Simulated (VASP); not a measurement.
# SiSeS in VASP: settings compared

SiSeS is run at these levels: r2SCAN, PBEsol; tasks: single point, relaxation of cell and atoms.

All numbers are computed with VASP 6.6.1; they aren't measurements. Logs are shortened: lines on timing, memory, paths and dates and some standing lists are left out, and cuts for length are marked.

### 1 The cell of the first run

The cell holds a slab with vacuum, 3 atoms: a = 3.335 Å, b = 3.335 Å, c = 29.572 Å, α = 90.00°, β = 90.00°, γ = 120.00°.

### 2 Single point, r2SCAN

Input file POSCAR:

```
SiSeS
1.0
    3.3346699839      0.0000000000      0.0000000000
   -1.6673349919      2.8879089193      0.0000000000
    0.0000000000      0.0000000000     29.5719780424
Si S Se
1 1 1
Direct
    0.3333333333      0.6666666667      0.3061146310
    0.6666666667      0.3333333333      0.3544136492
    0.6666666667      0.3333333333      0.2524982330
```

Input file INCAR.step1:

```
SYSTEM = SiSeS
ALGO = Normal
DIPOL = 0.5 0.5 0.304
EDIFF = 1E-4
ENCUT = 520
GGA = PE
IDIPOL = 3
ISMEAR = -1
LASPH = .TRUE.
LCHARG = .FALSE.
LDIPOL = .TRUE.
LREAL = .FALSE.
LWAVE = .TRUE.
NBANDS = 15
NELM = 80
PREC = Accurate
SIGMA = 0.02
```

Input file INCAR.step2:

```
SYSTEM = SiSeS
ALGO = Normal
DIPOL = 0.5 0.5 0.304
EDIFF = 1E-6
ENCUT = 520
IDIPOL = 3
ISIF = 2
ISMEAR = -1
ISTART = 1
LASPH = .TRUE.
LCHARG = .FALSE.
LDIPOL = .TRUE.
LMIXTAU = .TRUE.
LREAL = .FALSE.
LWAVE = .FALSE.
METAGGA = R2SCAN
NBANDS = 15
NELM = 80
PREC = Accurate
SIGMA = 0.02
```

Input file KPOINTS:

```
k-points
0
G
  12 12 1
  0 0 0
```

Potentials or basis: VASP PAW PBE potentials, release 64 (Si, S, Se).

Started as:

```
$ cat potpaw_PBE.64/Si/POTCAR potpaw_PBE.64/S/POTCAR potpaw_PBE.64/Se/POTCAR > POTCAR
$ cp INCAR.step1 INCAR
$ mpirun -np 1 vasp_std > vasp.out
$ cp INCAR.step2 INCAR
$ mpirun -np 1 vasp_std > vasp.out
```

OUTCAR:

```text
SYSTEM = SiSeS
   EDIFF = 1E-6
   ENCUT = 520
   ISIF = 2
   ISMEAR = -1
   ISTART = 1
   LASPH = .TRUE.
   LREAL = .FALSE.
   METAGGA = R2SCAN
   NELM = 80
   PREC = Accurate

 ion  position               nearest neighbor table
   1  0.333  0.667  0.306-   2 2.40   2 2.40   2 2.40   3 2.49   3 2.49   3 2.49
   2  0.667  0.333  0.354-   1 2.40   1 2.40   1 2.40
   3  0.667  0.333  0.252-   1 2.49   1 2.49   1 2.49

  LATTYP: Found a hexagonal cell.
 ALAT       =     3.3346699839
 C/A-ratio  =     8.8680373726

  Lattice vectors:

 A1 = (   3.3346699839,   0.0000000000,   0.0000000000)
 A2 = (  -1.6673349919,   2.8879089193,   0.0000000000)
 A3 = (   0.0000000000,   0.0000000000,  29.5719780424)

Analysis of symmetry for initial positions (statically):
=====================================================================
 Subroutine PRICEL returns:
 Original cell was already a primitive cell.

 Routine SETGRP: Setting up the symmetry group for a
 hexagonal supercell.

 Subroutine GETGRP returns: Found  6 space group operations
 (whereof  6 operations were pure point group operations)
 out of a pool of 24 trial point group operations.

The static configuration has the point symmetry C_3v.

Analysis of symmetry for dynamics (positions and initial velocities):
=====================================================================
 Subroutine PRICEL returns:
 Original cell was already a primitive cell.

 Routine SETGRP: Setting up the symmetry group for a
 hexagonal supercell.

 Subroutine GETGRP returns: Found  6 space group operations
 (whereof  6 operations were pure point group operations)
 out of a pool of 24 trial point group operations.

The dynamic configuration has the point symmetry C_3v.

 Subroutine INISYM returns: Found  6 space group operations
 (whereof  6 operations are pure point group operations),
 and found     1 'primitive' translations

----------------------------------------------------------------------------------------

                                     Primitive cell

  volume of cell :     284.7847

  direct lattice vectors                    reciprocal lattice vectors
     3.334669984  0.000000000  0.000000000     0.299879750  0.173135654  0.000000000
    -1.667334992  2.887908919  0.000000000     0.000000000  0.346271308  0.000000000
     0.000000000  0.000000000 29.571978042     0.000000000  0.000000000  0.033815797

  length of vectors
     3.334669984  3.334669984 29.571978042     0.346271308  0.346271308  0.033815797

  position of ions in fractional coordinates (direct lattice)
     0.333333333  0.666666667  0.306114631
     0.666666667  0.333333333  0.354413649
     0.666666667  0.333333333  0.252498233

  ion indices of the primitive-cell ions
   primitive index   ion index
                 1           1
                 2           2
                 3           3

----------------------------------------------------------------------------------------

 KPOINTS: k-points

Automatic generation of k-mesh.
 Grid dimensions read from file:
 generate k-points for:   12   12    1

 Generating k-lattice:

  Cartesian coordinates                     Fractional coordinates (reciprocal lattice)
     0.024989979  0.014427971  0.000000000     0.083333333  0.000000000  0.000000000
     0.000000000  0.028855942  0.000000000     0.000000000  0.083333333  0.000000000
     0.000000000  0.000000000  0.033815797     0.000000000  0.000000000  1.000000000

  Length of vectors
     0.028855942  0.028855942  0.033815797

  Shift w.r.t. Gamma in fractional coordinates (k-lattice)
     0.000000000  0.000000000  0.000000000

 Subroutine IBZKPT returns following result:
 ===========================================

 Found     19 irreducible k-points:

 Following reciprocal coordinates:
            Coordinates               Weight
  0.000000  0.000000  0.000000      1.000000
  0.083333  0.000000  0.000000      6.000000
  0.166667  0.000000  0.000000      6.000000
  0.250000  0.000000  0.000000      6.000000
  0.333333 -0.000000  0.000000      6.000000
  0.416667  0.000000  0.000000      6.000000
[... 11 lines left out ...]
  0.333333  0.250000  0.000000     12.000000
  0.333333  0.333333  0.000000      2.000000
   k-points           NKPTS =     19   k-points in BZ     NKDIM =     19   number of bands    NBANDS=     15
   number of dos      NEDOS =    301   number of ions     NIONS =      3
   total plane-waves  NPLWV = 175616
   dimension x,y,z NGX =    28 NGY =   28 NGZ =  224
   dimension x,y,z NGXF=    56 NGYF=   56 NGZF=  448
   ions per type =               1   1   1
   NGX,Y,Z   is equivalent  to a cutoff of  13.96, 13.96, 12.59 a.u.
   NGXF,Y,Z  is equivalent  to a cutoff of  27.92, 27.92, 25.19 a.u.
 SYSTEM =  SiSeS
   PREC   = accura    normal or accurate (medium, high low for compatibility)
   ISTART =      1    job   : 0-new  1-cont  2-samecut
   ICHARG =      0    charge: 1-file 2-atom 10-const
   ISPIN  =      1    spin polarized calculation?
   LNONCOLLINEAR =      F non collinear calculations
   LSORBIT =      F    spin-orbit coupling
   LASPH  =      T    aspherical Exc in radial PAW
   ENCUT  =  520.0 eV  38.22 Ry    6.18 a.u.   6.20  6.20 54.98*2*pi/ulx,y,z
   NELM   =     80;   NELMIN=  2; NELMDL=  0     # of ELM steps
   EDIFF  = 0.1E-05   stopping-criterion for ELM
   LREAL  =      F    real-space projection
   EDIFFG = 0.1E-04   stopping-criterion for IOM
   NSW    =      0    number of steps for IOM
   IBRION =     -1    ionic relax: 0-MD 1-quasi-New 2-CG
   NFREE  =      0    steps in history (QN), initial steepest desc. (CG)
   ISIF   =      2    stress and relaxation
   ISYM   =      2    0-nonsym 1-usesym 2-fastsym
   POTIM  = 0.5000    time-step for ionic-motion
   TEBEG  =    0.0;   TEEND  =   0.0 temperature during run
   PSTRESS=    0.0 pullay stress
   NELECT =      16.0000    total number of electrons
   NUPDOWN=      -1.0000    fix difference up-down
   EMIN   =  10.00;   EMAX   =-10.00  energy-range for DOS
   EFERMI =   0.00;   METHOD = LEGACY
   ISMEAR =    -1;   SIGMA  =   0.02  broadening in eV -4-tet -1-fermi 0-gaus
   EFERMI_NEDOS =   21; number of points for ismear=-14 and -15
   IALGO  =     38    algorithm
   IMIX   =      4    mixing-type and parameters
     AMIX     =   0.40;   BMIX     =  1.00
     AMIX_MAG =   1.60;   BMIX_MAG =  1.00
  volume/ion in A,a.u.               =      94.93       640.61
  Fermi-wavevector in a.u.,A,eV,Ry     =   0.627012  1.184881  5.349051  0.393144
  Thomas-Fermi vector in A             =   1.688464
   LORBIT       =      0    0 simple, 1 ext, 2 COOP (PROOUT), +10 PAW based schemes
   METAGGA = R2SCAN    functional components
   LHFCALC =     F    Hartree Fock is set to
   AEXX    =    0.0000 exact exchange contribution
   IVDW    =     0    specifies the selected vdW correction
   LEPSILON=     F    determine dielectric tensor
   LRPA    =     F    only Hartree local field effects (RPA)
 non-spin polarized calculation
  energy-cutoff  :      520.00
  volume of cell :      284.78
 maximum number of plane-waves:      7717
 NGX is ok and might be reduce to    28
   NGX = 13   NGY = 13   NGZ =109

 number of electron      15.9999999 magnetization

 dipolmoment           0.000000      0.000000      0.016057 electrons x Angstroem

 Free energy of the ion-electron system (eV)
  ---------------------------------------------------
  ext. energy  EPLUGINS =         0.00000000
  ---------------------------------------------------
  free energy    TOTEN  =       -31.04324135 eV

  energy without entropy =      -31.04218136  energy(sigma->0) =      -31.04271136

 E-fermi :  -3.0155     XC(G=0):  -2.3809

 val. band max:       -3.0436038543   @ k =   0.0833   0.0000   0.0000
 cond. band min:      -2.9456699368   @ k =   0.4167   0.0000   0.0000
 fundamental gap:      0.0979339176
 Fermi energy:        -3.0154771374

 k-point     1 :       0.0000    0.0000    0.0000
  band No.  band energies     occupation
      1     -19.7914      2.00000
      2     -17.6477      2.00000
      3     -10.6273      2.00000
      4      -5.9573      2.00000
      5      -4.9576      2.00000
      6      -4.9576      2.00000
      7      -2.8914      0.00404
      8      -2.8914      0.00404
      9      -1.4401      0.00000
     10       0.6149      0.00000
     11       0.6149      0.00000
     12       1.5948      0.00000
     13       2.1683      0.00000
     14       2.2968      0.00000
     15       2.5499      0.00000

 k-point     2 :       0.0833    0.0000    0.0000
  band No.  band energies     occupation
      1     -19.6910      2.00000
      2     -17.5623      2.00000
      3     -10.5678      2.00000
      4      -5.9072      2.00000
      5      -5.7366      2.00000
      6      -5.1399      2.00000
      7      -3.5731      2.00000
      8      -3.0436      1.60637
      9      -0.9639      0.00000
     10       0.4687      0.00000
     11       0.9035      0.00000
     12       1.8413      0.00000
     13       2.3898      0.00000
     14       2.4322      0.00000
     15       2.7368      0.00000
[... 275 lines left out ...]
      3     -12.2754      2.00000
      4      -9.4332      2.00000
      5      -8.7769      2.00000
      6      -7.8785      2.00000
      7      -6.7522      2.00000
      8      -3.9629      2.00000
      9      -2.1207      0.00000
     10      -0.4570      0.00000
     11       2.6570      0.00000
     12       3.1642      0.00000
     13       5.0485      0.00000
     14       5.5228      0.00000
     15       6.4215      0.00000

 k-point    19 :       0.3333    0.3333    0.0000
  band No.  band energies     occupation
      1     -17.1516      2.00000
      2     -15.6377      2.00000
      3     -12.2868      2.00000
      4      -9.8205      2.00000
      5      -8.6969      2.00000
      6      -7.8000      2.00000
      7      -7.1746      2.00000
      8      -3.8849      2.00000
      9      -2.0061      0.00000
     10      -0.8129      0.00000
     11       2.8804      0.00000
     12       4.2170      0.00000
     13       5.2313      0.00000
     14       5.5705      0.00000
     15       5.9023      0.00000

------------------------ aborting loop because EDIFF is reached ----------------------------------------

 vacuum level on the upper side and lower side of the slab       (xc-potential included)         0.159        -0.137

  FORCE on cell =-STRESS in cart. coord.  units (eV):
  Direction    XX          YY          ZZ          XY          YZ          ZX
  --------------------------------------------------------------------------------------
  -------------------------------------------------------------------------------------
  Total       -0.0286951     -0.0286951     -0.0363632     -0.0000000      0.0000000      0.0000000
  in kB       -0.1614362     -0.1614362     -0.2045767     -0.0000000      0.0000000      0.0000000
  external PRESSURE =      -0.1758164 kB  Pullay stress =       0.0000000 kB

 VOLUME and BASIS-vectors are now :
 -----------------------------------------------------------------------------
  energy-cutoff  :      520.00
  volume of cell :      284.78
      direct lattice vectors                 reciprocal lattice vectors
     3.334669984  0.000000000  0.000000000     0.299879750  0.173135654  0.000000000
    -1.667334992  2.887908919  0.000000000     0.000000000  0.346271308  0.000000000
     0.000000000  0.000000000 29.571978042     0.000000000  0.000000000  0.033815797

 POSITION                                       TOTAL-FORCE (eV/Angst)
 -----------------------------------------------------------------------------------
     -0.00000      1.92527      9.05242        -0.000000     -0.000000      0.026436
      1.66733      0.96264     10.48071        -0.000000      0.000000     -0.022109
      1.66733      0.96264      7.46687         0.000000     -0.000000     -0.004327
 -----------------------------------------------------------------------------------
    total drift:                                0.000001     -0.000001      0.000684

  FREE ENERGIE OF THE ION-ELECTRON SYSTEM (eV)
  ---------------------------------------------------
  free  energy   TOTEN  =       -31.0432413518 eV

  energy  without entropy=      -31.0421813624  energy(sigma->0) =      -31.04271136

 vacuum level on the upper side and lower side of the slab         2.442         2.149
```

Wall time 4.9 min (1 thread of Intel Xeon 6975P-C (Granite Rapids), shared host); peak memory 0.5 GiB.

What came out:

| Property | Result |
| --- | --- |
| Free energy | -31.0432 eV |
| Largest force | 0.026 eV/Å |
| Band gap on the k mesh | zero (bands 8 and 9 overlap by 0.29 eV) |

Forces on the atoms (eV/Å):
```
Si   0.000  0.000  0.026
S    0.000  0.000 -0.022
Se   0.000  0.000 -0.004
```

Caveat: the PAW data sets were made with another functional, which shifts forces and pressure a little.

### 3 Single point, r2SCAN

POSCAR is that of step 2.

Input file INCAR.step1:

```
  PREC = Accurate
  ENCUT = 520
  ISMEAR = -1
  SIGMA = 0.02
  LREAL = F
  LASPH = T
  NELM = 80
  LDIPOL = T
  IDIPOL = 3
  DIPOL = 0.5 0.5 0.304
  NBANDS = 15
  GGA = PE
  ALGO = Normal
  EDIFF = 1E-4
  LWAVE = T
  LCHARG = F
```

Input file INCAR.step2:

```
  PREC = Accurate
  ENCUT = 520
  EDIFF = 1E-6
  ISMEAR = -1
  SIGMA = 0.02
  LREAL = F
  LASPH = T
  NELM = 80
  ALGO = Normal
  ISIF = 2
  LWAVE = F
  LCHARG = F
  LDIPOL = T
  IDIPOL = 3
  DIPOL = 0.5 0.5 0.304
  METAGGA = R2SCAN
  LMIXTAU = T
  NBANDS = 15
  ISTART = 1
```

Input file KPOINTS:

```
regular mesh
0
Gamma
  12 12 1
```

Potentials or basis: VASP PAW PBE potentials, release 64 (Si, S, Se).

Started as:

```
$ cat potpaw_PBE.64/Si/POTCAR potpaw_PBE.64/S/POTCAR potpaw_PBE.64/Se/POTCAR > POTCAR
$ cp INCAR.step1 INCAR
$ mpirun -np 1 vasp_std > vasp.out
$ cp INCAR.step2 INCAR
$ mpirun -np 1 vasp_std > vasp.out
```

It took 5 min on 1 thread of Intel Xeon 6975P-C (Granite Rapids), shared host; peak memory 0.51 GiB.

The run converged. Its results:

- Free energy: -31.0432 eV
- Largest force: 0.026 eV/Å
- Band gap on the k mesh: zero (bands 8 and 9 overlap by 0.29 eV)

Forces in eV/Å, atoms in the order of the input:
```
Si   0.000  0.000  0.026
S    0.000  0.000 -0.022
Se   0.000  0.000 -0.004
```

Levels at points of the mesh, in eV from the Fermi level:
```csv
k point,band 5,band 6,band 7,band 8,band 9,band 10,band 11,band 12
"(0.00, 0.00, 0.00)",-1.94,-1.94,0.12,0.12,1.58,3.63,3.63,4.61
"(0.50, 0.00, 0.00)",-5.26,-3.79,-1.48,-1.18,-0.16,1.56,3.88,5.25
```

Caveat: the PAW data sets were made with another functional, which shifts forces and pressure a little.

### 4 Relaxation of cell and atoms, PBEsol

This run uses another cell than the first one.

Input file INCAR:

```
ALGO = Normal
DIPOL = 0.5 0.5 0.304
EDIFF = 1E-7
EDIFFG = -0.005
ENCUT = 600
GGA = PS
IBRION = 2
IDIPOL = 3
ISIF = 3
ISMEAR = -1
LASPH = T
LCHARG = F
LDIPOL = T
LREAL = F
LWAVE = F
NELM = 80
NSW = 80
PREC = Accurate
SIGMA = 0.02
```

Input file KPOINTS:

```
k-points
0
Gamma
  12 12 1
```

Input file POSCAR:

```
SiSeS
1.0
    3.3417090241      0.0000000000      0.0000000000
   -1.6708545120      2.8940049069      0.0000000000
    0.0000000000      0.0000000000     29.5719780424
Si S Se
1 1 1
Direct
    0.3333333333      0.6666666667      0.3065302521
    0.6666666667      0.3333333333      0.3548648369
    0.6666666667      0.3333333333      0.2516314242
```

Started as:

```
$ cat potpaw_PBE.64/Si/POTCAR potpaw_PBE.64/S/POTCAR potpaw_PBE.64/Se/POTCAR > POTCAR
$ mpirun -np 1 vasp_std > vasp.out
```

Wall time 5.5 min (1 thread of Intel Xeon 6975P-C (Granite Rapids), shared host); peak memory 0.55 GiB.

Results (log left out):

```
Free energy                           : -14.1134 eV
Relaxed cell                          : a = 3.300 Å, b = 3.300 Å, c = 29.482 Å, α = 90.00°, β = 90.00°, γ = 120.00°
Space group after relaxing (to 0.1 Å) : P3m1 (No. 156)
Energy gained by relaxing             : 4.8 meV/atom
Ionic steps                           : 6
Band gap on the k mesh                : zero (bands 8 and 9 overlap by 0.74 eV)
```

The path:
```
step  energy change (eV)  largest force (eV/Å)  pressure (GPa)  volume (Å³)
   1              0.0000                0.1655           -0.49       285.99
   2             -0.0091                0.2555            0.33       274.09
   3             -0.0138                0.0945            0.01       278.38
   4             -0.0142                0.0775           -0.01       277.98
   5             -0.0145                0.0170            0.00       278.14
   6             -0.0145                0.0016            0.00       278.13
```

Final structure:
```yaml
crystal:
  lattice:
    - [3.30046, 0.00000, 0.00000]
    - [-1.65023, 2.85828, 0.00000]
    - [0.00000, 0.00000, 29.48239]
  atoms:
    - { symbol: Si, position: [0.33333, 0.66667, 0.30655] }
    - { symbol: S, position: [0.66667, 0.33333, 0.35476] }
    - { symbol: Se, position: [0.66667, 0.33333, 0.25172] }
```

Levels at points of the mesh, in eV from the Fermi level:
| k point | band 4 | band 5 | band 6 | band 7 | band 8 | band 9 | band 10 | band 11 | band 12 |
| --- | --- | --- | --- | --- | --- | --- | --- | --- | --- |
| (0.00, 0.00, 0.00) | -2.82 | -1.58 | -1.58 | 0.46 | 0.46 | 1.48 | 3.62 | 3.62 | 4.18 |
| (0.50, 0.00, 0.00) | -6.04 | -5.00 | -3.40 | -1.17 | -1.03 | -0.28 | 1.24 | 3.62 | 5.06 |

Caveat: the relaxation moved the vacuum too, so the length across it says nothing of the material; the PAW data sets were made with another functional, which shifts forces and pressure a little.

The gap in the log of VASP goes by the Fermi energy; the results here count the filled bands.